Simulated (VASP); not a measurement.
# WSe2 in VASP: single point with PBE

Aim: the single point of WSe2 with PBE.

All numbers are computed with VASP 6.6.1; they aren't measurements. Logs are shortened: lines on timing, memory, paths and dates and some standing lists are left out, and cuts for length are marked.

**1. The cell of the first run**

The typed cell holds 3 atoms: a = 3.345 Å, b = 3.345 Å, c = 6.846 Å, α = 75.86°, β = 104.14°, γ = 120.00°.

**2. Single point, PBE**

POSCAR

```
WSe2
1.0
    3.3448830000      0.0000000000      0.0000000000
   -1.6724420000      2.8967580000      0.0000000000
   -1.6724420000      0.9655860000      6.5678390000
Se W
2 1
Direct
    0.7497000000      0.2503000000      0.2490000000
    0.5833000000      0.4167000000      0.7500000000
    0.3333000000      0.6667000000      0.0000000000
```

INCAR.step1

```
PREC = Accurate ; ENCUT = 520
EDIFF = 1E-6 ; ISMEAR = -1
SIGMA = 0.1 ; LREAL = False
LASPH = True ; NELM = 100
ALGO = Normal ; ISIF = 2
LWAVE = False ; LCHARG = True
LMAXMIX = 4 ; GGA = PE
NBANDS = 20
```

KPOINTS.step1

```
Automatic mesh
0
Gamma
  9 9 9
```

INCAR.step2

```
PREC = Accurate ; ENCUT = 520
EDIFF = 1E-6 ; ISMEAR = -5
SIGMA = 0.1 ; LREAL = False
LASPH = True ; NELM = 100
ALGO = Normal ; ISIF = 2
LWAVE = False ; LCHARG = False
LMAXMIX = 4 ; GGA = PE
LORBIT = 11 ; NBANDS = 20
NEDOS = 1001 ; ICHARG = 11
```

KPOINTS.step2

```
Automatic mesh
0
Gamma
  14 14 14
```

Potentials or basis: VASP PAW PBE potentials, release 64 (Se, W_sv).

Run with:

```console
cat potpaw_PBE.64/Se/POTCAR potpaw_PBE.64/W_sv/POTCAR > POTCAR
cp INCAR.step1 INCAR
cp KPOINTS.step1 KPOINTS
mpirun -np 1 vasp_std > vasp.out
cp INCAR.step2 INCAR
cp KPOINTS.step2 KPOINTS
mpirun -np 1 vasp_std > vasp.out
```

OUTCAR:

```text
PREC = Accurate
   ENCUT = 520
   EDIFF = 1E-6
   ISMEAR = -5
   LREAL = False
   LASPH = True
   NELM = 100
   ISIF = 2
   GGA = PE
   LORBIT = 11
   ICHARG = 11

 ion  position               nearest neighbor table
   1  0.750  0.250  0.249-   3 2.53   3 2.53   3 2.53
   2  0.583  0.417  0.750-   3 2.53   3 2.53   3 2.53
   3  0.333  0.667  0.000-   1 2.53   1 2.53   1 2.53   2 2.53   2 2.53   2 2.53

  LATTYP: Found a trigonal (rhomboedric) cell.
 ALAT       =     6.8458693894
 COS(alpha) =     0.8806353688

  Lattice vectors:

 A1 = (  -1.6724420000,   0.9655860000,   6.5678390000)
 A2 = (   0.0000000000,  -1.9311720000,   6.5678390000)
 A3 = (   1.6724410000,   0.9655860000,   6.5678390000)

Analysis of symmetry for initial positions (statically):
=====================================================================
 Subroutine PRICEL returns:
 Original cell was already a primitive cell.

 Routine SETGRP: Setting up the symmetry group for a
 trigonal (rhombohedral) supercell.

 Subroutine GETGRP returns: Found  2 space group operations
 (whereof  2 operations were pure point group operations)
 out of a pool of 12 trial point group operations.

The static configuration has the point symmetry C_1h.

Analysis of symmetry for dynamics (positions and initial velocities):
=====================================================================
 Subroutine PRICEL returns:
 Original cell was already a primitive cell.

 Routine SETGRP: Setting up the symmetry group for a
 trigonal (rhombohedral) supercell.

 Subroutine GETGRP returns: Found  2 space group operations
 (whereof  2 operations were pure point group operations)
 out of a pool of 12 trial point group operations.

The dynamic configuration has the point symmetry C_1h.

 Subroutine INISYM returns: Found  2 space group operations
 (whereof  2 operations are pure point group operations),
 and found     1 'primitive' translations

----------------------------------------------------------------------------------------

                                     Primitive cell

  volume of cell :      63.6379

  direct lattice vectors                    reciprocal lattice vectors
     3.344883000  0.000000000  0.000000000     0.298964119  0.172606807  0.050752376
    -1.672442000  2.896758000  0.000000000     0.000000000  0.345213511 -0.050752361
    -1.672442000  0.965586000  6.567839000     0.000000000  0.000000000  0.152257082

  length of vectors
     3.344883000  3.344887017  6.845869389     0.348924717  0.348924305  0.152257082

  position of ions in fractional coordinates (direct lattice)
     0.749700000  0.250300000  0.249000000
     0.583300000  0.416700000  0.750000000
     0.333300000  0.666700000  0.000000000

  ion indices of the primitive-cell ions
   primitive index   ion index
                 1           1
                 2           2
                 3           3

----------------------------------------------------------------------------------------

 KPOINTS: Automatic mesh

Automatic generation of k-mesh.
 Grid dimensions read from file:
 generate k-points for:   14   14   14

 Generating k-lattice:

  Cartesian coordinates                     Fractional coordinates (reciprocal lattice)
     0.021354580  0.012329058  0.003625170     0.071428571  0.000000000  0.000000000
     0.000000000  0.024658108 -0.003625169     0.000000000  0.071428571 -0.000000000
     0.000000000  0.000000000  0.010875506     0.000000000  0.000000000  0.071428571

  Length of vectors
     0.024923194  0.024923165  0.010875506

  Shift w.r.t. Gamma in fractional coordinates (k-lattice)
     0.000000000  0.000000000  0.000000000

 TETIRR: Found   4116 inequivalent tetrahedra from    16464

 Subroutine IBZKPT returns following result:
 ===========================================

 Found    744 irreducible k-points:

 Following reciprocal coordinates:
            Coordinates               Weight
  0.000000  0.000000  0.000000      1.000000
  0.071429 -0.000000 -0.000000      4.000000
 -0.071429  0.071429  0.071429      2.000000
  0.142857 -0.000000 -0.000000      4.000000
 -0.142857  0.142857  0.142857      2.000000
  0.214286 -0.000000  0.000000      4.000000
[... 16 lines left out ...]
 -0.285714  0.071429  0.071429      4.000000
  0.285714  0.071429 -0.000000      4.000000
 [... further k-points ...]
   k-points           NKPTS =    744   k-points in BZ     NKDIM =    744   number of bands    NBANDS=     20
   number of dos      NEDOS =   1001   number of ions     NIONS =      3
   total plane-waves  NPLWV =  42336
   dimension x,y,z NGX =    28 NGY =   28 NGZ =   54
   dimension x,y,z NGXF=    56 NGYF=   56 NGZF=  108
   ions per type =               2   1
   NGX,Y,Z   is equivalent  to a cutoff of  13.92, 13.92, 13.11 a.u.
   NGXF,Y,Z  is equivalent  to a cutoff of  27.83, 27.83, 26.23 a.u.
 SYSTEM =  unknown system
   PREC   = accura    normal or accurate (medium, high low for compatibility)
   ISTART =      0    job   : 0-new  1-cont  2-samecut
   ICHARG =     11    charge: 1-file 2-atom 10-const
   ISPIN  =      1    spin polarized calculation?
   LNONCOLLINEAR =      F non collinear calculations
   LSORBIT =      F    spin-orbit coupling
   LASPH  =      T    aspherical Exc in radial PAW
   ENCUT  =  520.0 eV  38.22 Ry    6.18 a.u.   6.22  6.22 12.73*2*pi/ulx,y,z
   NELM   =    100;   NELMIN=  2; NELMDL=  0     # of ELM steps
   EDIFF  = 0.1E-05   stopping-criterion for ELM
   LREAL  =      F    real-space projection
   EDIFFG = 0.1E-04   stopping-criterion for IOM
   NSW    =      0    number of steps for IOM
   IBRION =     -1    ionic relax: 0-MD 1-quasi-New 2-CG
   NFREE  =      0    steps in history (QN), initial steepest desc. (CG)
   ISIF   =      2    stress and relaxation
   ISYM   =      2    0-nonsym 1-usesym 2-fastsym
   POTIM  = 0.5000    time-step for ionic-motion
   TEBEG  =    0.0;   TEEND  =   0.0 temperature during run
   PSTRESS=    0.0 pullay stress
   NELECT =      26.0000    total number of electrons
   NUPDOWN=      -1.0000    fix difference up-down
   EMIN   =  10.00;   EMAX   =-10.00  energy-range for DOS
   EFERMI =   0.00;   METHOD = LEGACY
   ISMEAR =    -5;   SIGMA  =   0.10  broadening in eV -4-tet -1-fermi 0-gaus
   EFERMI_NEDOS =   21; number of points for ismear=-14 and -15
   IALGO  =     38    algorithm
   IMIX   =      4    mixing-type and parameters
     AMIX     =   0.40;   BMIX     =  1.00
     AMIX_MAG =   1.60;   BMIX_MAG =  1.00
  volume/ion in A,a.u.               =      21.21       143.15
  Fermi-wavevector in a.u.,A,eV,Ry     =   1.214770  2.295582 20.077658  1.475666
  Thomas-Fermi vector in A             =   2.350179
   LORBIT       =     11    0 simple, 1 ext, 2 COOP (PROOUT), +10 PAW based schemes
   GGA     = PE    functional components
   LHFCALC =     F    Hartree Fock is set to
   AEXX    =    0.0000 exact exchange contribution
   IVDW    =     0    specifies the selected vdW correction
   LEPSILON=     F    determine dielectric tensor
   LRPA    =     F    only Hartree local field effects (RPA)
 non-spin polarized calculation
 Fermi weights with tetrahedron method with Bloechl corrections
  energy-cutoff  :      520.00
  volume of cell :       63.64
 maximum number of plane-waves:      1728
 NGX is ok and might be reduce to    28

 number of electron      26.0000001 magnetization

 Free energy of the ion-electron system (eV)
  ---------------------------------------------------
  ext. energy  EPLUGINS =         0.00000000
  ---------------------------------------------------
  free energy    TOTEN  =       -21.57460933 eV

  energy without entropy =      -21.57460933  energy(sigma->0) =      -21.57460933

 E-fermi :   5.9303     XC(G=0): -10.4655

 val. band max:        5.8843833370   @ k =   0.0000   0.0000   0.5000
 cond. band min:       6.9203477464   @ k =   0.2857   0.3571   0.3571
 fundamental gap:      1.0359644094
 Fermi energy:         5.9303054215

 k-point     1 :       0.0000    0.0000    0.0000
  band No.  band energies     occupation
      1     -68.6018      2.00000
      2     -32.8176      2.00000
      3     -32.7457      2.00000
      4     -32.7456      2.00000
      5      -9.3690      2.00000
      6      -7.7834      2.00000
[... 12 lines left out ...]
     19      13.2669      0.00000
     20      13.7332      0.00000

 k-point     2 :       0.0714   -0.0000   -0.0000
  band No.  band energies     occupation
      1     -68.6014      2.00000
      2     -32.8157      2.00000
      3     -32.7556      2.00000
      4     -32.7479      2.00000
      5      -9.2952      2.00000
      6      -7.7540      2.00000
[... 12 lines left out ...]
     19      13.6830      0.00000
     20      13.8460      0.00000

 k-point     3 :      -0.0714    0.0714    0.0714
  band No.  band energies     occupation
      1     -68.6014      2.00000
      2     -32.8157      2.00000
      3     -32.7555      2.00000
      4     -32.7480      2.00000
      5      -9.2952      2.00000
      6      -7.7540      2.00000
[... 12 lines left out ...]
     19      13.6827      0.00000
     20      13.8459      0.00000

 k-point     4 :       0.1429   -0.0000   -0.0000
  band No.  band energies     occupation
      1     -68.6002      2.00000
      2     -32.8104      2.00000
      3     -32.7832      2.00000
      4     -32.7544      2.00000
      5      -9.0809      2.00000
      6      -7.6687      2.00000
[... 12 lines left out ...]
     19      14.0069      0.00000
     20      14.5122      0.00000

 k-point     5 :      -0.1429    0.1429    0.1429
  band No.  band energies     occupation
      1     -68.6002      2.00000
      2     -32.8104      2.00000
      3     -32.7831      2.00000
      4     -32.7545      2.00000
      5      -9.0809      2.00000
      6      -7.6686      2.00000
[... 12 lines left out ...]
     19      14.0062      0.00000
     20      14.5117      0.00000

 k-point     6 :       0.2143   -0.0000    0.0000
  band No.  band energies     occupation
      1     -68.5986      2.00000
      2     -32.8228      2.00000
      3     -32.8027      2.00000
      4     -32.7638      2.00000
      5      -8.7488      2.00000
      6      -7.5376      2.00000
[... 12 lines left out ...]
     19      13.9208      0.00000
     20      14.4772      0.00000

 k-point     7 :      -0.2143    0.2143    0.2143
  band No.  band energies     occupation
      1     -68.5986      2.00000
      2     -32.8228      2.00000
      3     -32.8027      2.00000
      4     -32.7638      2.00000
      5      -8.7489      2.00000
      6      -7.5375      2.00000
[... 12 lines left out ...]
     19      13.9205      0.00000
     20      14.4749      0.00000
[... 277 lines left out ...]
 k-point    20 :      -0.2143    0.0714    0.0714
  band No.  band energies     occupation
      1     -68.5992      2.00000
      2     -32.8066      2.00000
      3     -32.8056      2.00000
      4     -32.7616      2.00000
      5      -8.8820      2.00000
      6      -7.5804      2.00000
[... 12 lines left out ...]
     19      14.1744      0.00000
     20      14.5734      0.00000

 k-point    21 :       0.2143    0.0714   -0.0000
  band No.  band energies     occupation
      1     -68.5975      2.00000
      2     -32.8470      2.00000
      3     -32.7975      2.00000
      4     -32.7727      2.00000
      5      -8.5116      2.00000
      6      -7.4332      2.00000
[... 12 lines left out ...]
     19      13.5818      0.00000
     20      14.2881      0.00000

 k-point    22 :      -0.2857    0.2143    0.2143
  band No.  band energies     occupation
      1     -68.5975      2.00000
      2     -32.8469      2.00000
      3     -32.7975      2.00000
      4     -32.7727      2.00000
      5      -8.5117      2.00000
      6      -7.4331      2.00000
[... 12 lines left out ...]
     19      13.5815      0.00000
     20      14.2886      0.00000

 k-point    23 :      -0.2857    0.0714    0.0714
  band No.  band energies     occupation
      1     -68.5975      2.00000
      2     -32.8470      2.00000
      3     -32.7975      2.00000
      4     -32.7727      2.00000
      5      -8.5117      2.00000
      6      -7.4331      2.00000
[... 12 lines left out ...]
     19      13.5818      0.00000
     20      14.2884      0.00000

 k-point    24 :       0.2857    0.0714   -0.0000
  band No.  band energies     occupation
      1     -68.5958      2.00000
      2     -32.8870      2.00000
      3     -32.7894      2.00000
      4     -32.7838      2.00000
      5      -8.0949      2.00000
      6      -7.2747      2.00000
[... 12 lines left out ...]
     19      12.7994      0.00000
     20      13.5937      0.00000

 [... further k-points ...]

------------------------ aborting loop because EDIFF is reached ----------------------------------------

  FORCE on cell =-STRESS in cart. coord.  units (eV):
  Direction    XX          YY          ZZ          XY          YZ          ZX
  --------------------------------------------------------------------------------------
  -------------------------------------------------------------------------------------
  Total        0.2983172      0.2999335      2.3213481      0.0013989      0.0027471     -0.0047582
  in kB        7.5105763      7.5512689     58.4433633      0.0352199      0.0691623     -0.1197953
  external PRESSURE =      24.5017362 kB  Pullay stress =       0.0000000 kB

 VOLUME and BASIS-vectors are now :
 -----------------------------------------------------------------------------
  energy-cutoff  :      520.00
  volume of cell :       63.64
      direct lattice vectors                 reciprocal lattice vectors
     3.344883000  0.000000000  0.000000000     0.298964119  0.172606807  0.050752376
    -1.672442000  2.896758000  0.000000000     0.000000000  0.345213511 -0.050752361
    -1.672442000  0.965586000  6.567839000     0.000000000  0.000000000  0.152257082

 POSITION                                       TOTAL-FORCE (eV/Angst)
 -----------------------------------------------------------------------------------
      1.67261      0.96549      1.63539        -0.003094      0.001786      0.560721
     -0.00017      1.93127      4.92588        -0.000112      0.000065     -0.454126
     -0.00017      1.93127      0.00000         0.003206     -0.001851     -0.106594
 -----------------------------------------------------------------------------------
    total drift:                                0.000037      0.000041     -0.000002

  FREE ENERGIE OF THE ION-ELECTRON SYSTEM (eV)
  ---------------------------------------------------
  free  energy   TOTEN  =       -21.5746093296 eV

  energy  without entropy=      -21.5746093296  energy(sigma->0) =      -21.57460933

 total charge

# of ion       s       p       d       tot
------------------------------------------
    1        1.474   2.357   0.070   3.901
    2        1.474   2.354   0.069   3.897
    3        2.311   6.274   3.373  11.958
--------------------------------------------------
tot          5.260  10.984   3.512  19.756
```

Run time: 9.3 min. Hardware: 1 thread of Intel Xeon Platinum 8488C (Sapphire Rapids), shared host; peak memory 0.91 GiB.

Results:

| Quantity | Value |
| --- | --- |
| Valence electrons inside the program's atomic spheres | Se 3.90; W 11.96 |

Caveat: spin-orbit coupling is left out, which moves the levels of the heavy elements.
